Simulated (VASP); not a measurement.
Here is a VASP 6.6.1 calculation.

Contents of INCAR:

```
ALGO     = Normal         # electronic algorithm
EDIFF    = 1E-6           # SCF threshold, eV
ENCUT    = 600            # plane-wave cutoff, eV
GGA      = PE             # functional
GGA_COMPAT= F            
ISIF     = 2              # what is computed and relaxed
ISMEAR   = 0              # smearing method
LASPH    = T              # aspherical terms in the spheres
LCHARG   = T              # write CHGCAR
LELF     = T              # ELF
LREAL    = F              # projectors in reciprocal space
LVHAR    = T            
LWAVE    = F              # write WAVECAR
NBANDS   = 44             # bands
NELM     = 120            # most SCF steps
PREC     = Accurate       # precision mode
SIGMA    = 0.15           # smearing width, eV
```

The input KPOINTS:

```
k-points
0
Gamma
  3 3 3
```

POSCAR

```
Zn2BF
1.0
    0.0000000000      4.6888488260      4.6888488260
    4.6888488260      0.0000000000      4.6888488260
    4.6888488260      4.6888488260      0.0000000000
Zn B F
4 2 2
Direct
    0.6250000000      0.6250000000      0.6250000000
    0.6250000000      0.6250000000      0.1250000000
    0.6250000000      0.1250000000      0.6250000000
    0.1250000000      0.6250000000      0.6250000000
    0.0000000000      0.0000000000      0.0000000000
    0.2500000000      0.2500000000      0.2500000000
    0.7500000000      0.7500000000      0.7500000000
    0.5000000000      0.5000000000      0.5000000000
```

Potentials or basis: VASP PAW PBE potentials, release 64 (Zn, B, F).

Run with:

```console
$ cat potpaw_PBE.64/Zn/POTCAR potpaw_PBE.64/B/POTCAR potpaw_PBE.64/F/POTCAR > POTCAR
$ mpirun -np 1 vasp_std > vasp.out
```

Estimate the pressure.

0.4 GPa.

Estimate the band gap on the k mesh.

0.23 eV.

Caveat: an odd mesh through Γ misses points on the zone boundary, where band edges can lie.

Time and hardware: the PBE single point behind this (8 atoms in its input) took 59 s on one MPI rank of Intel Xeon 8481C. The host was shared with other jobs.
